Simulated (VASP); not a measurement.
# TiO2 (Imma) in VASP: single point with LDA

Aim: the single point of TiO2 with LDA.

Everything below comes from runs of VASP 6.6.1. Logs are shortened: lines on timing, memory, paths and dates and some standing lists are left out, and cuts for length are marked.

### Step 1. The cell of the first run

The typed cell holds 6 atoms: a = 5.414 Å, b = 5.414 Å, c = 5.414 Å, α = 138.37°, β = 138.47°, γ = 60.26°.

### Step 2. Single point, LDA

The input, INCAR:

```
PREC = Accurate ; ENCUT = 600
EDIFF = 1E-6 ; ISMEAR = 0
SIGMA = 0.01 ; LREAL = F
LASPH = T ; NELM = 120
ALGO = Normal ; ISIF = 2
LWAVE = F ; LCHARG = F
GGA = CA ; NBANDS = 33
GGA_COMPAT = F
```

The input, KPOINTS:

```
regular mesh
0
Gamma
  7 7 7
```

The input, POSCAR:

```
TiO2
1.0
   -1.9236980000      1.9193460000      4.6826100000
    1.9236980000     -1.9193460000      4.6826100000
    1.9236980000      1.9193460000     -4.6826100000
Ti O
2 4
Direct
   -0.0002202624     -0.0002202624      0.0000000000
    0.7502202624      0.2502202624      0.5000000000
    0.2091720011      0.2091720011      0.0000000000
    0.9591145624      0.4591145624      0.5000000000
    0.5408279989      0.0408279989      0.5000000000
    0.7908854376      0.7908854376      0.0000000000
```

Potentials or basis: VASP PAW LDA potentials, release 64 (Ti_sv, O).

Command:

```bash
$ cat potpaw_LDA.64/Ti_sv/POTCAR potpaw_LDA.64/O/POTCAR > POTCAR
$ mpirun -np 1 vasp_std > vasp.out
```

OUTCAR:

```text
PREC = Accurate
   ENCUT = 600
   EDIFF = 1E-6
   ISMEAR = 0
   LREAL = F
   LASPH = T
   NELM = 120
   ISIF = 2
   GGA = CA

 ion  position               nearest neighbor table
   1  1.000  1.000  0.000-   6 1.96   5 1.96   5 1.96   3 1.96   4 1.96   4 1.96
   2  0.750  0.250  0.500-   4 1.96   3 1.96   3 1.96   5 1.96   6 1.96   6 1.96
   3  0.209  0.209  0.000-   2 1.96   2 1.96   1 1.96
   4  0.959  0.459  0.500-   2 1.96   1 1.96   1 1.96
   5  0.541  0.041  0.500-   1 1.96   1 1.96   2 1.96
   6  0.791  0.791  0.000-   1 1.96   2 1.96   2 1.96

  LATTYP: Found a body centered orthorhombic cell.
 ALAT       =     3.8386920000
 B/A-ratio  =     1.0022674390
 C/A-ratio  =     2.4396903945

  Lattice vectors:

 A1 = (   1.9236980000,  -1.9193460000,  -4.6826100000)
 A2 = (  -1.9236980000,   1.9193460000,  -4.6826100000)
 A3 = (   1.9236980000,   1.9193460000,   4.6826100000)

Analysis of symmetry for initial positions (statically):
=====================================================================
 Subroutine PRICEL returns:
 Original cell was already a primitive cell.

 Routine SETGRP: Setting up the symmetry group for a
 body centered orthorhombic supercell.

 Subroutine GETGRP returns: Found  8 space group operations
 (whereof  4 operations were pure point group operations)
 out of a pool of  8 trial point group operations.

The static configuration has the point symmetry C_2v.
 The point group associated with its full space group is D_2h.

Analysis of symmetry for dynamics (positions and initial velocities):
=====================================================================
 Subroutine PRICEL returns:
 Original cell was already a primitive cell.

 Routine SETGRP: Setting up the symmetry group for a
 body centered orthorhombic supercell.

 Subroutine GETGRP returns: Found  8 space group operations
 (whereof  4 operations were pure point group operations)
 out of a pool of  8 trial point group operations.

The dynamic configuration has the point symmetry C_2v.
 The point group associated with its full space group is D_2h.

 Subroutine INISYM returns: Found  8 space group operations
 (whereof  4 operations are pure point group operations),
 and found     1 'primitive' translations

----------------------------------------------------------------------------------------

                                     Primitive cell

  volume of cell :      69.1573

  direct lattice vectors                    reciprocal lattice vectors
    -1.923698000  1.919346000  4.682610000     0.000000000  0.260505401  0.106778058
     1.923698000 -1.919346000  4.682610000     0.259916058  0.000000000  0.106778058
     1.923698000  1.919346000 -4.682610000     0.259916058  0.260505401  0.000000000

  length of vectors
     5.413994780  5.413994780  5.413994780     0.281539727  0.280994503  0.367993779

  position of ions in fractional coordinates (direct lattice)
     0.999779738  0.999779738  0.000000000
     0.750220262  0.250220262  0.500000000
     0.209172001  0.209172001  0.000000000
     0.959114562  0.459114562  0.500000000
     0.540827999  0.040827999  0.500000000
     0.790885438  0.790885438  0.000000000

  ion indices of the primitive-cell ions
   primitive index   ion index
                 1           1
                 2           2
                 3           3
                 4           4
                 5           5
                 6           6

----------------------------------------------------------------------------------------

 KPOINTS: regular mesh

Automatic generation of k-mesh.
 Grid dimensions read from file:
 generate k-points for:    7    7    7

 Generating k-lattice:

  Cartesian coordinates                     Fractional coordinates (reciprocal lattice)
     0.000000000  0.037215057  0.015254008     0.142857143  0.000000000 -0.000000000
     0.037130865  0.000000000  0.015254008     0.000000000  0.142857143 -0.000000000
     0.037130865  0.037215057  0.000000000     0.000000000  0.000000000  0.142857143

  Length of vectors
     0.040219961  0.040142072  0.052570540

  Shift w.r.t. Gamma in fractional coordinates (k-lattice)
     0.000000000  0.000000000  0.000000000

 Subroutine IBZKPT returns following result:
 ===========================================

 Found     64 irreducible k-points:

 Following reciprocal coordinates:
            Coordinates               Weight
  0.000000  0.000000  0.000000      1.000000
  0.142857  0.000000  0.000000      4.000000
  0.285714  0.000000  0.000000      4.000000
  0.428571  0.000000 -0.000000      4.000000
 -0.000000  0.142857  0.000000      4.000000
  0.142857  0.142857  0.000000      8.000000
[... 16 lines left out ...]
 -0.428571  0.428571  0.000000      4.000000
 -0.285714  0.428571  0.000000      8.000000
 [... further k-points ...]
   k-points           NKPTS =     64   k-points in BZ     NKDIM =     64   number of bands    NBANDS=     33
   number of dos      NEDOS =    301   number of ions     NIONS =      6
   total plane-waves  NPLWV = 110592
   dimension x,y,z NGX =    48 NGY =   48 NGZ =   48
   dimension x,y,z NGXF=    96 NGYF=   96 NGZF=   96
   ions per type =               2   4
   NGX,Y,Z   is equivalent  to a cutoff of  14.74, 14.74, 14.74 a.u.
   NGXF,Y,Z  is equivalent  to a cutoff of  29.48, 29.48, 29.48 a.u.
 SYSTEM =  unknown system
   PREC   = accura    normal or accurate (medium, high low for compatibility)
   ISTART =      0    job   : 0-new  1-cont  2-samecut
   ICHARG =      2    charge: 1-file 2-atom 10-const
   ISPIN  =      1    spin polarized calculation?
   LNONCOLLINEAR =      F non collinear calculations
   LSORBIT =      F    spin-orbit coupling
   LASPH  =      T    aspherical Exc in radial PAW
   ENCUT  =  600.0 eV  44.10 Ry    6.64 a.u.  10.81 10.81 10.81*2*pi/ulx,y,z
   NELM   =    120;   NELMIN=  2; NELMDL= -5     # of ELM steps
   EDIFF  = 0.1E-05   stopping-criterion for ELM
   LREAL  =      F    real-space projection
   EDIFFG = 0.1E-04   stopping-criterion for IOM
   NSW    =      0    number of steps for IOM
   IBRION =     -1    ionic relax: 0-MD 1-quasi-New 2-CG
   NFREE  =      0    steps in history (QN), initial steepest desc. (CG)
   ISIF   =      2    stress and relaxation
   ISYM   =      2    0-nonsym 1-usesym 2-fastsym
   POTIM  = 0.5000    time-step for ionic-motion
   TEBEG  =    0.0;   TEEND  =   0.0 temperature during run
   PSTRESS=    0.0 pullay stress
   NELECT =      48.0000    total number of electrons
   NUPDOWN=      -1.0000    fix difference up-down
   EMIN   =  10.00;   EMAX   =-10.00  energy-range for DOS
   EFERMI =   0.00;   METHOD = LEGACY
   ISMEAR =     0;   SIGMA  =   0.01  broadening in eV -4-tet -1-fermi 0-gaus
   EFERMI_NEDOS =   21; number of points for ismear=-14 and -15
   IALGO  =     38    algorithm
   IMIX   =      4    mixing-type and parameters
     AMIX     =   0.40;   BMIX     =  1.00
     AMIX_MAG =   1.60;   BMIX_MAG =  1.00
  volume/ion in A,a.u.               =      11.53        77.78
  Fermi-wavevector in a.u.,A,eV,Ry     =   1.449470  2.739101 28.585336  2.100963
  Thomas-Fermi vector in A             =   2.567193
   LORBIT       =      0    0 simple, 1 ext, 2 COOP (PROOUT), +10 PAW based schemes
   GGA     = CA    functional components
   LHFCALC =     F    Hartree Fock is set to
   AEXX    =    0.0000 exact exchange contribution
   IVDW    =     0    specifies the selected vdW correction
   LEPSILON=     F    determine dielectric tensor
   LRPA    =     F    only Hartree local field effects (RPA)
 non-spin polarized calculation
 Gauss-broadening in eV      SIGMA  =   0.01
  energy-cutoff  :      600.00
  volume of cell :       69.16
 maximum number of plane-waves:      2331
 NGX is ok and might be reduce to    48

 number of electron      48.0000001 magnetization

 Free energy of the ion-electron system (eV)
  ---------------------------------------------------
  ext. energy  EPLUGINS =         0.00000000
  ---------------------------------------------------
  free energy    TOTEN  =       -58.73831909 eV

  energy without entropy =      -58.73831909  energy(sigma->0) =      -58.73831909

 E-fermi :   3.0184     XC(G=0): -11.2693

 val. band max:        2.9325419553   @ k =  -0.4286   0.4286   0.0000
 cond. band min:       4.8347818229   @ k =   0.0000   0.0000   0.0000
 fundamental gap:      1.9022398676
 Fermi energy:         3.0183650522

 k-point     1 :       0.0000    0.0000    0.0000
  band No.  band energies     occupation
      1     -52.7956      2.00000
      2     -52.7286      2.00000
      3     -29.6715      2.00000
      4     -29.4163      2.00000
      5     -29.4146      2.00000
      6     -29.3349      2.00000
[... 25 lines left out ...]
     32       7.9961      0.00000
     33       8.3483      0.00000

 k-point     2 :       0.1429    0.0000    0.0000
  band No.  band energies     occupation
      1     -52.7928      2.00000
      2     -52.7307      2.00000
      3     -29.6656      2.00000
      4     -29.4399      2.00000
      5     -29.4185      2.00000
      6     -29.3434      2.00000
[... 25 lines left out ...]
     32       8.2442      0.00000
     33       8.6295      0.00000

 k-point     3 :       0.2857    0.0000    0.0000
  band No.  band energies     occupation
      1     -52.7857      2.00000
      2     -52.7363      2.00000
      3     -29.6519      2.00000
      4     -29.4932      2.00000
      5     -29.4228      2.00000
      6     -29.3585      2.00000
[... 25 lines left out ...]
     32       8.5397      0.00000
     33       9.1694      0.00000

 k-point     4 :       0.4286    0.0000   -0.0000
  band No.  band energies     occupation
      1     -52.7784      2.00000
      2     -52.7423      2.00000
      3     -29.6390      2.00000
      4     -29.5368      2.00000
      5     -29.4258      2.00000
      6     -29.3650      2.00000
[... 673 lines left out ...]
     32       9.5258      0.00000
     33      10.2058      0.00000

 k-point    23 :      -0.4286    0.4286    0.0000
  band No.  band energies     occupation
      1     -52.7660      2.00000
      2     -52.7511      2.00000
      3     -29.6404      2.00000
      4     -29.5965      2.00000
      5     -29.4513      2.00000
      6     -29.4348      2.00000
[... 25 lines left out ...]
     32       9.7462      0.00000
     33      10.0021      0.00000

 k-point    24 :      -0.2857    0.4286    0.0000
  band No.  band energies     occupation
      1     -52.7731      2.00000
      2     -52.7454      2.00000
      3     -29.6487      2.00000
      4     -29.5633      2.00000
      5     -29.4479      2.00000
      6     -29.4126      2.00000
[... 25 lines left out ...]
     32       9.7238      0.00000
     33       9.9121      0.00000

 [... further k-points ...]

------------------------ aborting loop because EDIFF is reached ----------------------------------------

  FORCE on cell =-STRESS in cart. coord.  units (eV):
  Direction    XX          YY          ZZ          XY          YZ          ZX
  --------------------------------------------------------------------------------------
  -------------------------------------------------------------------------------------
  Total       -4.9291386     -4.7460596     -1.9893149      0.0000000      0.0000000      0.0000000
  in kB     -114.1940481   -109.9526318    -46.0867391      0.0000000      0.0000000      0.0000000
  external PRESSURE =     -90.0778063 kB  Pullay stress =       0.0000000 kB

 VOLUME and BASIS-vectors are now :
 -----------------------------------------------------------------------------
  energy-cutoff  :      600.00
  volume of cell :       69.16
      direct lattice vectors                 reciprocal lattice vectors
    -1.923698000  1.919346000  4.682610000     0.000000000  0.260505401  0.106778058
     1.923698000 -1.919346000  4.682610000     0.259916058  0.000000000  0.106778058
     1.923698000  1.919346000 -4.682610000     0.259916058  0.260505401  0.000000000

 POSITION                                       TOTAL-FORCE (eV/Angst)
 -----------------------------------------------------------------------------------
      0.00000      0.00000      9.36316         0.000000      0.000000      0.000881
      0.00000      1.91935      2.34337         0.000000      0.000000     -0.000881
      0.00000      0.00000      1.95894         0.000000      0.000000      0.043032
      0.00000      1.91935      4.29971         0.000000     -0.000000      0.044936
     -0.00000      1.91935      0.38236        -0.000000     -0.000000     -0.043032
      0.00000      0.00000      7.40682        -0.000000      0.000000     -0.044936
 -----------------------------------------------------------------------------------
    total drift:                                0.000000      0.000000      0.000000

  FREE ENERGIE OF THE ION-ELECTRON SYSTEM (eV)
  ---------------------------------------------------
  free  energy   TOTEN  =       -58.7383190894 eV

  energy  without entropy=      -58.7383190894  energy(sigma->0) =      -58.73831909
```

It took 4.4 min on 1 thread of Intel Xeon (Emerald Rapids), shared host; peak memory 0.34 GiB.

What came out:

```
Free energy            : -58.7383 eV
Pressure               : -9.0 GPa
Largest force          : 0.045 eV/Å
Band gap on the k mesh : 1.90 eV (least direct gap 2.27 eV)
```

Forces in eV/Å, atoms in the order of the input:
```
Ti   0.000  0.000  0.001
Ti   0.000  0.000 -0.001
O    0.000  0.000  0.043
O    0.000  0.000  0.045
O    0.000  0.000 -0.043
O    0.000  0.000 -0.045
```

Caveat: the stress differs along the axes, from -11 to -5 GPa.
